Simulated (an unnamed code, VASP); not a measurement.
## One calculation of Ta3BN3, two programs

```
Ta B N
1.0
     4.35232    0.00000    0.00000
     0.00000    4.35232    0.00000
     0.00000    0.00000    4.35232
Ta B N
3 1 3
Cartesian
  2.1762 0.0000 0.0000
  0.0000 2.1762 0.0000
  0.0000 0.0000 2.1762
  0.0000 0.0000 0.0000
  0.0000 2.1762 2.1762
  2.1762 0.0000 2.1762
  2.1762 2.1762 0.0000
```

Alike in both runs: functional PBE; k mesh 8 × 8 × 8; occupations gaussian, width 0.1 eV; no spin polarisation.

The unnamed code relaxed the structure, and its values are those at the end. VASP's run is a single point on that final structure, the one shown.

|  | VASP | unnamed code |
| --- | --- | --- |
| version | VASP 6.6.1 | unnamed code |
| potentials or method | VASP PAW PBE potentials, release 64 (Ta_pv, B, N) | scalar-relativistic, plane waves, PAW |
| plane-wave cutoff (eV) | 520 | 420 |
| valence electrons in the cell | 51 | 57 |

The unnamed code gave:

| Property | Result |
| --- | --- |
| gap on the k mesh at the Fermi level (eV) | none |
| pressure (GPa) | 0.0 |

Question: What did VASP give for the same quantities?

Answer: gap on the k mesh at the Fermi level (eV): none; pressure (GPa): 0.5.

A gap of «none» marks a metal or a gap that the smearing closes. VASP's potentials hold 51 valence electrons a cell and the unnamed code's 57, so a difference there can come from the potentials and not from the codes.

Neither program's run includes spin-orbit coupling.

Cost of the runs:

|  | unnamed code | VASP |
| --- | --- | --- |
| wall time | 22 s | not given |
| run on | 1 thread | 1 core |
| processor | Arm Neoverse V1 | Intel Xeon 8259CL |
| launch command | `dft run input.yaml --threads 1 --pin off --max-ram 2560MiB --backend cpu --events-out ev --progress --plain --runs-dir out` | `mpirun -np 1 vasp_std > vasp.out` |

Each time is that of a single run on a host shared with other jobs, which can slow it. The unnamed code's time covers its whole relaxation, of 4 steps. The unnamed code was a development build. These times show the scale of the cost.
